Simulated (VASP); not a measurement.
Write the native input for VASP 6.6.1 that does the following.

```yaml
Task: single point
Functional: PBE
Potentials_or_basis: VASP PAW PBE potentials, release 64 (Sn_d, O)
Cutoff: 600 eV
k_mesh: 1 × 1 × 1, shifted
Occupations: gaussian, width 0.01 eV
Spin: no spin polarisation
Dipole_correction: no
Further_INCAR_settings: ALGO = Normal; EDIFF = 1e-06; NBANDS = 20
```

The structure of SnO2 lies in POSCAR:

```
SnO2
1.0
    0.0000000000      2.3868840000      2.3868840000
    2.3868840000      0.0000000000      2.3868840000
    2.3868840000      2.3868840000      0.0000000000
Sn O
1 2
Direct
    0.0000000000      0.0000000000      0.0000000000
    0.2650000000      0.2500000000      0.2400000000
    0.7500000000      0.7700000000      0.7450000000
```

The input as run:

INCAR

```
SYSTEM = SnO2
PREC = Accurate
ENCUT = 600
EDIFF = 1E-6
ISMEAR = 0
SIGMA = 0.01
LREAL = .False.
LASPH = .True.
NELM = 120
ALGO = Normal
ISIF = 2
LWAVE = .False.
LCHARG = .False.
GGA = PE
NBANDS = 20
GGA_COMPAT = .False.
```

KPOINTS

```
Automatic mesh
0
Gamma
  1 1 1
  0.5 0.5 0.5
```

Potentials or basis: VASP PAW PBE potentials, release 64 (Sn_d, O).

Command:

```sh
$ cat potpaw_PBE.64/Sn_d/POTCAR potpaw_PBE.64/O/POTCAR > POTCAR
$ mpirun -np 1 vasp_std > vasp.out
```

Results of the run:

```
Pressure               : 59.6 GPa
Largest force          : 1.566 eV/Å
Band gap on the k mesh : 9.07 eV, indirect (least direct gap 9.29 eV)
```

Caveat: the k points lie up to 2.28 Å⁻¹ apart; spin-orbit coupling is left out, which moves the levels of the heavy elements; forces of over 1 eV/Å act on the atoms, so gaps and moduli don't describe the material at rest.

Wall time 11 s on 1 thread of Intel Xeon 8259CL, on a shared host, peak memory 0.15 GiB.
